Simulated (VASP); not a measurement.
# SiO2 in VASP: further runs

SiO2 is run at these levels: LDA; tasks: single point, relaxation of cell and atoms.

Program: VASP 6.6.1. These are calculated values, not measurements. Logs are shortened: lines on timing, memory, paths and dates and some standing lists are left out, and cuts for length are marked.

### 1 The cell of the first run

The typed cell holds 6 atoms: a = 4.154 Å, b = 4.155 Å, c = 2.662 Å, α = 90.00°, β = 90.00°, γ = 90.00°.

### 2 Single point, LDA

Contents of INCAR:

```
PREC     = Accurate       # precision mode
ENCUT    = 520            # plane-wave cutoff, eV
EDIFF    = 1E-7           # SCF threshold, eV
ISMEAR   = 0              # smearing method
SIGMA    = 0.1            # smearing width, eV
LREAL    = F              # projectors in reciprocal space
LASPH    = T              # aspherical terms in the spheres
NELM     = 80             # most SCF steps
ALGO     = Normal         # electronic algorithm
ISIF     = 2              # what is computed and relaxed
LWAVE    = F              # write WAVECAR
LCHARG   = F              # write CHGCAR
GGA      = CA             # functional
NBANDS   = 25             # bands
```

Contents of KPOINTS:

```
Automatic mesh
0
Gamma
  4 4 6
```

Contents of POSCAR:

```
SiO2
1.0
    4.1544321309      0.0000000000      0.0000000000
    0.0000000000      4.1549611955      0.0000000000
    0.0000000000      0.0000000000      2.6616516525
Si O
2 4
Direct
    0.5000000000      0.5000000000      0.5000000000
    0.0000000000      0.0000000000      0.0000000000
    0.3054952540      0.3056221679      0.0000000000
    0.8054952540      0.1943778321      0.5000000000
    0.1945047460      0.8056221679      0.5000000000
    0.6945047460      0.6943778321      0.0000000000
```

Potentials or basis: VASP PAW LDA potentials, release 64 (Si, O).

Started as:

```bash
$ cat potpaw_LDA.64/Si/POTCAR potpaw_LDA.64/O/POTCAR > POTCAR
$ mpirun -np 1 vasp_std > vasp.out
```

OUTCAR:

```text
PREC = Accurate
   ENCUT = 520
   EDIFF = 1E-7
   ISMEAR = 0
   LREAL = F
   LASPH = T
   NELM = 80
   ISIF = 2
   GGA = CA

 ion  position               nearest neighbor table
   1  0.500  0.500  0.500-   3 1.75   6 1.75   3 1.75   6 1.75   5 1.80   4 1.80
   2  0.000  0.000  0.000-   4 1.75   5 1.75   4 1.75   5 1.75   3 1.80   6 1.80
   3  0.305  0.306  0.000-   1 1.75   1 1.75   2 1.80
   4  0.805  0.194  0.500-   2 1.75   2 1.75   1 1.80
   5  0.195  0.806  0.500-   2 1.75   2 1.75   1 1.80
   6  0.695  0.694  0.000-   1 1.75   1 1.75   2 1.80

  LATTYP: Found a simple orthorhombic cell.
 ALAT       =     2.6616516525
 B/A-ratio  =     1.5608474261
 C/A-ratio  =     1.5610461991

  Lattice vectors:

 A1 = (   0.0000000000,   0.0000000000,   2.6616516525)
 A2 = (   4.1544321309,   0.0000000000,   0.0000000000)
 A3 = (   0.0000000000,   4.1549611955,   0.0000000000)

Analysis of symmetry for initial positions (statically):
=====================================================================
 Subroutine PRICEL returns:
 Original cell was already a primitive cell.

 Routine SETGRP: Setting up the symmetry group for a
 simple orthorhombic supercell.

 Subroutine GETGRP returns: Found  8 space group operations
 (whereof  4 operations were pure point group operations)
 out of a pool of  8 trial point group operations.

The static configuration has the point symmetry C_2h.
 The point group associated with its full space group is D_2h.

Analysis of symmetry for dynamics (positions and initial velocities):
=====================================================================
 Subroutine PRICEL returns:
 Original cell was already a primitive cell.

 Routine SETGRP: Setting up the symmetry group for a
 simple orthorhombic supercell.

 Subroutine GETGRP returns: Found  8 space group operations
 (whereof  4 operations were pure point group operations)
 out of a pool of  8 trial point group operations.

The dynamic configuration has the point symmetry C_2h.
 The point group associated with its full space group is D_2h.

 Subroutine INISYM returns: Found  8 space group operations
 (whereof  4 operations are pure point group operations),
 and found     1 'primitive' translations

----------------------------------------------------------------------------------------

                                     Primitive cell

  volume of cell :      45.9441

[... 99 lines left out ...]
   NSW    =      0    number of steps for IOM
   IBRION =     -1    ionic relax: 0-MD 1-quasi-New 2-CG
   NFREE  =      0    steps in history (QN), initial steepest desc. (CG)
   ISIF   =      2    stress and relaxation
   ISYM   =      2    0-nonsym 1-usesym 2-fastsym
   POTIM  = 0.5000    time-step for ionic-motion
   TEBEG  =    0.0;   TEEND  =   0.0 temperature during run
   PSTRESS=    0.0 pullay stress
   NELECT =      32.0000    total number of electrons
   NUPDOWN=      -1.0000    fix difference up-down
   EMIN   =  10.00;   EMAX   =-10.00  energy-range for DOS
   EFERMI =   0.00;   METHOD = LEGACY
   ISMEAR =     0;   SIGMA  =   0.10  broadening in eV -4-tet -1-fermi 0-gaus
   EFERMI_NEDOS =   21; number of points for ismear=-14 and -15
   IALGO  =     38    algorithm
   IMIX   =      4    mixing-type and parameters
     AMIX     =   0.40;   BMIX     =  1.00
     AMIX_MAG =   1.60;   BMIX_MAG =  1.00
  volume/ion in A,a.u.               =       7.66        51.67
  Fermi-wavevector in a.u.,A,eV,Ry     =   1.451159  2.742292 28.651981  2.105861
  Thomas-Fermi vector in A             =   2.568688
   LORBIT       =      0    0 simple, 1 ext, 2 COOP (PROOUT), +10 PAW based schemes
   GGA     = CA    functional components
   LHFCALC =     F    Hartree Fock is set to
   AEXX    =    0.0000 exact exchange contribution
   IVDW    =     0    specifies the selected vdW correction
   LEPSILON=     F    determine dielectric tensor
   LRPA    =     F    only Hartree local field effects (RPA)
 non-spin polarized calculation
 Gauss-broadening in eV      SIGMA  =   0.10
  energy-cutoff  :      520.00
  volume of cell :       45.94
 maximum number of plane-waves:      1266
 NGX is ok and might be reduce to    32
   NGX = 15   NGY = 15   NGZ =  9

 number of electron      31.9999968 magnetization

 Free energy of the ion-electron system (eV)
  ---------------------------------------------------
  ext. energy  EPLUGINS =         0.00000000
  ---------------------------------------------------
  free energy    TOTEN  =       -51.96917691 eV

  energy without entropy =      -51.96917691  energy(sigma->0) =      -51.96917691

 E-fermi :   8.7596     XC(G=0): -12.8031

 val. band max:        8.2985171647   @ k =   0.0000   0.0000   0.0000
 cond. band min:      14.1159463061   @ k =   0.0000   0.0000   0.0000
 fundamental gap:      5.8174291415
 Fermi energy:         8.7595676191

 k-point     1 :       0.0000    0.0000    0.0000
  band No.  band energies     occupation
      1     -14.2634      2.00000
      2     -10.4436      2.00000
      3     -10.4435      2.00000
      4     -10.1754      2.00000
      5      -2.7307      2.00000
      6       1.7002      2.00000
[... 661 lines left out ...]
     24      21.9664      0.00000
     25      22.4914      0.00000

 [... further k-points ...]

------------------------ aborting loop because EDIFF is reached ----------------------------------------

  FORCE on cell =-STRESS in cart. coord.  units (eV):
  Direction    XX          YY          ZZ          XY          YZ          ZX
  --------------------------------------------------------------------------------------
  -------------------------------------------------------------------------------------
  Total        0.2321024      0.2296835      0.4925340      0.0000000      0.0000000      0.0000000
  in kB        8.0939485      8.0095939     17.1757982      0.0000000      0.0000000      0.0000000
  external PRESSURE =      11.0931135 kB  Pullay stress =       0.0000000 kB

 VOLUME and BASIS-vectors are now :
 -----------------------------------------------------------------------------
  energy-cutoff  :      520.00
  volume of cell :       45.94
      direct lattice vectors                 reciprocal lattice vectors
     4.154432131  0.000000000  0.000000000     0.240706785  0.000000000  0.000000000
     0.000000000  4.154961196  0.000000000     0.000000000  0.240676135  0.000000000
     0.000000000  0.000000000  2.661651652     0.000000000  0.000000000  0.375706565

 POSITION                                       TOTAL-FORCE (eV/Angst)
 -----------------------------------------------------------------------------------
      2.07722      2.07748      1.33083        -0.000000     -0.000000      0.000000
      0.00000      0.00000      0.00000        -0.000000     -0.000000      0.000000
      1.26916      1.26985      0.00000        -0.023118     -0.023966      0.000000
      3.34638      0.80763      1.33083        -0.023118      0.023966      0.000000
      0.80806      3.34733      1.33083         0.023118     -0.023966      0.000000
      2.88527      2.88511      0.00000         0.023118      0.023966      0.000000
 -----------------------------------------------------------------------------------
    total drift:                                0.000000     -0.000000     -0.000000

  FREE ENERGIE OF THE ION-ELECTRON SYSTEM (eV)
  ---------------------------------------------------
  free  energy   TOTEN  =       -51.9691769061 eV

  energy  without entropy=      -51.9691769061  energy(sigma->0) =      -51.96917691
```

stdout:

```text
POSCAR found type information on POSCAR SiO
 POSCAR found :  2 types and       6 ions
 scaLAPACK will be used
 LDA part: xc-table for (Slater(with rela. corr.)+CA(PZ))
 , standard interpolation
 POSCAR, INCAR and KPOINTS ok, starting setup
 FFT: planning ... GRIDC
 FFT: planning ... GRID_SOFT
 FFT: planning ... GRID
 WAVECAR not read
 entering main loop
```

It took 11 s on 1 thread of Intel Xeon 6975P-C (Granite Rapids), shared host; peak memory 0.15 GiB.

Results:

```
Free energy            : -51.9692 eV
Pressure               : 1.1 GPa
Largest force          : 0.033 eV/Å
Band gap on the k mesh : 5.82 eV, direct
```

Forces on the atoms (eV/Å):
```
Si   0.000  0.000  0.000
Si   0.000  0.000  0.000
O   -0.023 -0.024  0.000
O   -0.023  0.024  0.000
O    0.023 -0.024  0.000
O    0.023  0.024  0.000
```

LDA gaps usually lie below the measured ones, often by a third to a half.

[end of part 1 of 2]
